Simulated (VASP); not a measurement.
# AlN (P6_3mc) in VASP: single point with PBE

Aim: the single point of AlN with PBE.

Everything below comes from runs of VASP 6.6.1. Logs are shortened: lines on timing, memory, paths and dates and some standing lists are left out, and cuts for length are marked.

### Step 1. The cell of the first run

The structure is hexagonal, space group P6_3mc (No. 186). The conventional cell has a = 3.113 Å, b = 3.113 Å, c = 4.981 Å, α = 90.00°, β = 90.00°, γ = 120.00°. Al (site symmetry 3m) has 4 N at 1.89 Å within 2.5 Å. Within 2.5 Å of N (site symmetry 3m) lie 4 Al at 1.89 Å.

### Step 2. Single point, PBE

Contents of INCAR:

```
ALGO = Normal
EDIFF = 1E-6
ENCUT = 600
GGA = PE
GGA_COMPAT = F
ISIF = 2
ISMEAR = 0
LASPH = T
LCHARG = F
LREAL = F
LWAVE = F
NBANDS = 16
NELM = 120
PREC = Accurate
SIGMA = 0.01
```

Contents of KPOINTS:

```
k-points
0
Gamma
  12 12 4
```

Contents of POSCAR:

```
AlN
1.0
    3.1130000000      0.0000000000      0.0000000000
   -1.5565000000      2.6959370800      0.0000000000
    0.0000000000      0.0000000000      4.9810000000
Al N
2 2
Direct
    0.3333333300      0.6666666700      0.0000000000
    0.6666666700      0.3333333300      0.5000000000
    0.3333333300      0.6666666700      0.3800000000
    0.6666666700      0.3333333300      0.8800000000
```

Potentials or basis: VASP PAW PBE potentials, release 64 (Al, N).

Launch:

```sh
cat potpaw_PBE.64/Al/POTCAR potpaw_PBE.64/N/POTCAR > POTCAR
mpirun -np 1 vasp_std > vasp.out
```

OUTCAR:

```text
EDIFF = 1E-6
   ENCUT = 600
   GGA = PE
   ISIF = 2
   ISMEAR = 0
   LASPH = T
   LREAL = F
   NELM = 120
   PREC = Accurate

 ion  position               nearest neighbor table
   1  0.333  0.667  0.000-   3 1.89   4 1.89   4 1.89   4 1.89   2 3.07   2 3.07   2 3.07   2 3.07
                             2 3.07   2 3.07
   2  0.667  0.333  0.500-   4 1.89   3 1.89   3 1.89   3 1.89   1 3.07   1 3.07   1 3.07   1 3.07
                             1 3.07   1 3.07
   3  0.333  0.667  0.380-   1 1.89   2 1.89   2 1.89   2 1.89
   4  0.667  0.333  0.880-   2 1.89   1 1.89   1 1.89   1 1.89

  LATTYP: Found a hexagonal cell.
 ALAT       =     3.1130000000
 C/A-ratio  =     1.6000642467

  Lattice vectors:

 A1 = (   3.1130000000,   0.0000000000,   0.0000000000)
 A2 = (  -1.5565000000,   2.6959370800,   0.0000000000)
 A3 = (   0.0000000000,   0.0000000000,   4.9810000000)

Analysis of symmetry for initial positions (statically):
=====================================================================
 Subroutine PRICEL returns:
 Original cell was already a primitive cell.

 Routine SETGRP: Setting up the symmetry group for a
 hexagonal supercell.

 Subroutine GETGRP returns: Found 12 space group operations
 (whereof  6 operations were pure point group operations)
 out of a pool of 24 trial point group operations.

The static configuration has the point symmetry C_3v.
 The point group associated with its full space group is C_6v.

Analysis of symmetry for dynamics (positions and initial velocities):
=====================================================================
 Subroutine PRICEL returns:
 Original cell was already a primitive cell.

 Routine SETGRP: Setting up the symmetry group for a
 hexagonal supercell.

 Subroutine GETGRP returns: Found 12 space group operations
 (whereof  6 operations were pure point group operations)
 out of a pool of 24 trial point group operations.

The dynamic configuration has the point symmetry C_3v.
 The point group associated with its full space group is C_6v.

 Subroutine INISYM returns: Found 12 space group operations
 (whereof  6 operations are pure point group operations),
 and found     1 'primitive' translations

----------------------------------------------------------------------------------------

                                     Primitive cell

  volume of cell :      41.8028

  direct lattice vectors                    reciprocal lattice vectors
     3.113000000  0.000000000  0.000000000     0.321233537  0.185464269  0.000000000
    -1.556500000  2.695937080  0.000000000     0.000000000  0.370928538  0.000000000
     0.000000000  0.000000000  4.981000000     0.000000000  0.000000000  0.200762899

  length of vectors
     3.113000000  3.112999998  4.981000000     0.370928538  0.370928538  0.200762899

  position of ions in fractional coordinates (direct lattice)
     0.333333330  0.666666670  0.000000000
     0.666666670  0.333333330  0.500000000
     0.333333330  0.666666670  0.380000000
     0.666666670  0.333333330  0.880000000

  ion indices of the primitive-cell ions
   primitive index   ion index
                 1           1
                 2           2
                 3           3
                 4           4

----------------------------------------------------------------------------------------

 KPOINTS: k-points

Automatic generation of k-mesh.
 Grid dimensions read from file:
 generate k-points for:   12   12    4

 Generating k-lattice:

  Cartesian coordinates                     Fractional coordinates (reciprocal lattice)
     0.026769461  0.015455356  0.000000000     0.083333333 -0.000000000  0.000000000
     0.000000000  0.030910712  0.000000000     0.000000000  0.083333333  0.000000000
     0.000000000  0.000000000  0.050190725     0.000000000  0.000000000  0.250000000

  Length of vectors
     0.030910711  0.030910712  0.050190725

  Shift w.r.t. Gamma in fractional coordinates (k-lattice)
     0.000000000  0.000000000  0.000000000

 Subroutine IBZKPT returns following result:
 ===========================================

 Found     57 irreducible k-points:

 Following reciprocal coordinates:
            Coordinates               Weight
  0.000000  0.000000  0.000000      1.000000
  0.083333  0.000000  0.000000      6.000000
  0.166667  0.000000  0.000000      6.000000
  0.250000  0.000000  0.000000      6.000000
  0.333333  0.000000  0.000000      6.000000
  0.416667  0.000000  0.000000      6.000000
[... 16 lines left out ...]
  0.250000  0.000000  0.250000     12.000000
  0.333333  0.000000  0.250000     12.000000
 [... further k-points ...]
   k-points           NKPTS =     57   k-points in BZ     NKDIM =     57   number of bands    NBANDS=     16
   number of dos      NEDOS =    301   number of ions     NIONS =      4
   total plane-waves  NPLWV =  31360
   dimension x,y,z NGX =    28 NGY =   28 NGZ =   40
   dimension x,y,z NGXF=    56 NGYF=   56 NGZF=   80
   ions per type =               2   2
   NGX,Y,Z   is equivalent  to a cutoff of  14.95, 14.95, 13.35 a.u.
   NGXF,Y,Z  is equivalent  to a cutoff of  29.91, 29.91, 26.70 a.u.
 SYSTEM =  unknown system
   PREC   = accura    normal or accurate (medium, high low for compatibility)
   ISTART =      0    job   : 0-new  1-cont  2-samecut
   ICHARG =      2    charge: 1-file 2-atom 10-const
   ISPIN  =      1    spin polarized calculation?
   LNONCOLLINEAR =      F non collinear calculations
   LSORBIT =      F    spin-orbit coupling
   LASPH  =      T    aspherical Exc in radial PAW
   ENCUT  =  600.0 eV  44.10 Ry    6.64 a.u.   6.22  6.22  9.95*2*pi/ulx,y,z
   NELM   =    120;   NELMIN=  2; NELMDL= -5     # of ELM steps
   EDIFF  = 0.1E-05   stopping-criterion for ELM
   LREAL  =      F    real-space projection
   EDIFFG = 0.1E-04   stopping-criterion for IOM
   NSW    =      0    number of steps for IOM
   IBRION =     -1    ionic relax: 0-MD 1-quasi-New 2-CG
   NFREE  =      0    steps in history (QN), initial steepest desc. (CG)
   ISIF   =      2    stress and relaxation
   ISYM   =      2    0-nonsym 1-usesym 2-fastsym
   POTIM  = 0.5000    time-step for ionic-motion
   TEBEG  =    0.0;   TEEND  =   0.0 temperature during run
   PSTRESS=    0.0 pullay stress
   NELECT =      16.0000    total number of electrons
   NUPDOWN=      -1.0000    fix difference up-down
   EMIN   =  10.00;   EMAX   =-10.00  energy-range for DOS
   EFERMI =   0.00;   METHOD = LEGACY
   ISMEAR =     0;   SIGMA  =   0.01  broadening in eV -4-tet -1-fermi 0-gaus
   EFERMI_NEDOS =   21; number of points for ismear=-14 and -15
   IALGO  =     38    algorithm
   IMIX   =      4    mixing-type and parameters
     AMIX     =   0.40;   BMIX     =  1.00
     AMIX_MAG =   1.60;   BMIX_MAG =  1.00
  volume/ion in A,a.u.               =      10.45        70.52
  Fermi-wavevector in a.u.,A,eV,Ry     =   1.188629  2.246183 19.222843  1.412839
  Thomas-Fermi vector in A             =   2.324754
   LORBIT       =      0    0 simple, 1 ext, 2 COOP (PROOUT), +10 PAW based schemes
   GGA     = PE    functional components
   LHFCALC =     F    Hartree Fock is set to
   AEXX    =    0.0000 exact exchange contribution
   IVDW    =     0    specifies the selected vdW correction
   LEPSILON=     F    determine dielectric tensor
   LRPA    =     F    only Hartree local field effects (RPA)
 non-spin polarized calculation
 Gauss-broadening in eV      SIGMA  =   0.01
  energy-cutoff  :      600.00
  volume of cell :       41.80
 maximum number of plane-waves:      1412
 NGX is ok and might be reduce to    28

 number of electron      16.0000000 magnetization

 Free energy of the ion-electron system (eV)
  ---------------------------------------------------
  ext. energy  EPLUGINS =         0.00000000
  ---------------------------------------------------
  free energy    TOTEN  =       -29.77435578 eV

  energy without entropy =      -29.77435578  energy(sigma->0) =      -29.77435578

 E-fermi :   6.1799     XC(G=0): -10.9070

 val. band max:        6.1212273816   @ k =   0.0000   0.0000   0.0000
 cond. band min:      10.3450171099   @ k =   0.0000   0.0000   0.0000
 fundamental gap:      4.2237897284
 Fermi energy:         6.1798848188

 k-point     1 :       0.0000    0.0000    0.0000
  band No.  band energies     occupation
      1      -9.0383      2.00000
      2      -6.8900      2.00000
      3       0.1482      2.00000
      4       5.2895      2.00000
      5       5.2895      2.00000
      6       5.9416      2.00000
[... 8 lines left out ...]
     15      19.2857      0.00000
     16      19.2857      0.00000

 k-point     2 :       0.0833    0.0000    0.0000
  band No.  band energies     occupation
      1      -8.9498      2.00000
      2      -6.8401      2.00000
      3       0.2533      2.00000
      4       4.8765      2.00000
      5       5.1723      2.00000
      6       5.5272      2.00000
[... 8 lines left out ...]
     15      19.3387      0.00000
     16      19.3516      0.00000

 k-point     3 :       0.1667    0.0000    0.0000
  band No.  band energies     occupation
      1      -8.6922      2.00000
      2      -6.7036      2.00000
      3       0.5633      2.00000
      4       3.8704      2.00000
      5       4.6525      2.00000
      6       4.8972      2.00000
[... 8 lines left out ...]
     15      18.5085      0.00000
     16      18.9258      0.00000

 k-point     4 :       0.2500    0.0000    0.0000
  band No.  band energies     occupation
      1      -8.2912      2.00000
      2      -6.5233      2.00000
      3       1.0596      2.00000
      4       2.6974      2.00000
      5       3.6907      2.00000
      6       4.5815      2.00000
[... 8 lines left out ...]
     15      18.2588      0.00000
     16      19.4251      0.00000

 k-point     5 :       0.3333    0.0000    0.0000
  band No.  band energies     occupation
      1      -7.7992      2.00000
      2      -6.3739      2.00000
      3       1.6438      2.00000
      4       1.7166      2.00000
      5       2.8312      2.00000
      6       4.3072      2.00000
[... 8 lines left out ...]
     15      18.2447      0.00000
     16      20.5341      0.00000

 k-point     6 :       0.4167    0.0000    0.0000
  band No.  band energies     occupation
      1      -7.3189      2.00000
      2      -6.3391      2.00000
      3       0.9520      2.00000
      4       2.2020      2.00000
      5       2.4112      2.00000
      6       4.1250      2.00000
[... 8 lines left out ...]
     15      18.7099      0.00000
     16      21.3430      0.00000
[... 267 lines left out ...]
 k-point    21 :       0.0833    0.0000    0.2500
  band No.  band energies     occupation
      1      -8.7155      2.00000
      2      -7.2621      2.00000
      3       1.0172      2.00000
      4       4.6818      2.00000
      5       5.0295      2.00000
      6       5.2753      2.00000
[... 8 lines left out ...]
     15      18.6086      0.00000
     16      18.6872      0.00000

 k-point    22 :       0.1667    0.0000    0.2500
  band No.  band energies     occupation
      1      -8.4667      2.00000
      2      -7.0911      2.00000
      3       1.2060      2.00000
      4       3.8815      2.00000
      5       4.2857      2.00000
      6       5.0236      2.00000
[... 8 lines left out ...]
     15      18.6032      0.00000
     16      18.9829      0.00000

 k-point    23 :       0.2500    0.0000    0.2500
  band No.  band energies     occupation
      1      -8.0822      2.00000
      2      -6.8505      2.00000
      3       1.3734      2.00000
      4       2.8907      2.00000
      5       3.4958      2.00000
      6       4.7284      2.00000
[... 8 lines left out ...]
     15      18.5302      0.00000
     16      19.4791      0.00000

 k-point    24 :       0.3333    0.0000    0.2500
  band No.  band energies     occupation
      1      -7.6178      2.00000
      2      -6.6148      2.00000
      3       1.1489      2.00000
      4       2.0959      2.00000
      5       3.1465      2.00000
      6       4.4681      2.00000
[... 8 lines left out ...]
     15      18.5194      0.00000
     16      20.2821      0.00000

 [... further k-points ...]

------------------------ aborting loop because EDIFF is reached ----------------------------------------

  FORCE on cell =-STRESS in cart. coord.  units (eV):
  Direction    XX          YY          ZZ          XY          YZ          ZX
  --------------------------------------------------------------------------------------
  -------------------------------------------------------------------------------------
  Total        0.7285509      0.7285509      1.1599593      0.0000000      0.0000000      0.0000000
  in kB       27.9231907     27.9231907     44.4577969      0.0000000      0.0000000      0.0000000
  external PRESSURE =      33.4347261 kB  Pullay stress =       0.0000000 kB

 VOLUME and BASIS-vectors are now :
 -----------------------------------------------------------------------------
  energy-cutoff  :      600.00
  volume of cell :       41.80
      direct lattice vectors                 reciprocal lattice vectors
     3.113000000  0.000000000  0.000000000     0.321233537  0.185464269  0.000000000
    -1.556500000  2.695937080  0.000000000     0.000000000  0.370928538  0.000000000
     0.000000000  0.000000000  4.981000000     0.000000000  0.000000000  0.200762899

 POSITION                                       TOTAL-FORCE (eV/Angst)
 -----------------------------------------------------------------------------------
     -0.00000      1.79729      0.00000        -0.000000      0.000000     -0.128922
      1.55650      0.89865      2.49050        -0.000000      0.000000     -0.128922
     -0.00000      1.79729      1.89278        -0.000000     -0.000000      0.128922
      1.55650      0.89865      4.38328         0.000000      0.000000      0.128922
 -----------------------------------------------------------------------------------
    total drift:                               -0.000009      0.000005      0.000397

  FREE ENERGIE OF THE ION-ELECTRON SYSTEM (eV)
  ---------------------------------------------------
  free  energy   TOTEN  =       -29.7743557805 eV

  energy  without entropy=      -29.7743557805  energy(sigma->0) =      -29.77435578
```

It took 27 s on 1 thread of Intel Xeon 8481C, shared host; peak memory 0.19 GiB.

Results:

* Free energy: -29.7744 eV
* Pressure: 3.3 GPa
* Largest force: 0.129 eV/Å
* Band gap on the k mesh: 4.22 eV

Forces on the atoms (eV/Å):
```
Al   0.000  0.000 -0.129
Al   0.000  0.000 -0.129
N    0.000  0.000  0.129
N    0.000  0.000  0.129
```

Stress tensor (GPa, compression positive):
```
2.79 0.00 0.00
0.00 2.79 0.00
0.00 0.00 4.45
```

Caveat: the cell stands under pressure. A k mesh can miss the band edges.
